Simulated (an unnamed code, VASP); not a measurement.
# Si4Ge2Ir in VASP and in the unnamed code

```
Si Ge Ir
1.0
     4.01341    0.00000    0.00000
    -2.00671    3.47572    0.00000
     0.00000    0.00000   10.22628
Si Ge Ir
4 2 1
Direct
  0.33333 0.66667 0.06747
  0.33333 0.66667 0.30110
  0.66667 0.33333 0.93253
  0.66667 0.33333 0.69890
  0.00000 0.00000 0.37703
  0.00000 0.00000 0.62297
  0.00000 0.00000 0.00000
```

Alike in both runs: functional PBE; k mesh 5 × 5 × 2; occupations gaussian, width 0.2 eV; no spin polarisation.

The unnamed code relaxed the structure, and its values are those at the end. VASP's run is a single point on that final structure, the one shown.

|  | VASP | unnamed code |
| --- | --- | --- |
| version | VASP 6.6.1 | unnamed code |
| potentials or method | VASP PAW PBE potentials, release 64 (Si, Ge_d, Ir) | scalar-relativistic, plane waves, PAW |
| plane-wave cutoff (eV) | 520 | 420 |
| valence electrons in the cell | 53 | 61 |

The unnamed code gave:

| Item | Value |
| --- | --- |
| gap on the k mesh at the Fermi level (eV) | none |
| pressure (GPa) | 0.0 |
| rms of the force components (eV/Å) | 0.014 |

Q: Estimate VASP's values.

A: gap on the k mesh at the Fermi level (eV): none; pressure (GPa): 0.0; rms of the force components (eV/Å): 0.008.

A gap of «none» marks a metal or a gap that the smearing closes. The functional is the same, so the differences come from potentials, cutoffs and numerics. VASP's potentials hold 53 valence electrons a cell and the unnamed code's 61, so a difference there can come from the potentials and not from the codes.

The k mesh is coarse, so the values compare programs but aren't converged. Spin-orbit coupling is off throughout.

How long it took:

|  | VASP | unnamed code |
| --- | --- | --- |
| wall time | not given | 31 s |
| run on | 1 core | 1 thread |
| processor | AMD EPYC 9R45 (Zen 5) | Intel Xeon Platinum 8259CL (Skylake/Cascade Lake) |
| launch command | `mpirun -np 1 vasp_std > vasp.out` | `dft run input.yaml --threads 1 --pin off --max-ram 2560MiB --backend cpu --events-out ev --progress --plain --runs-dir out` |

Each time is that of a single run on a shared host, so it is rough. The unnamed code's time covers its whole relaxation, of 6 steps. The unnamed code was a development build.
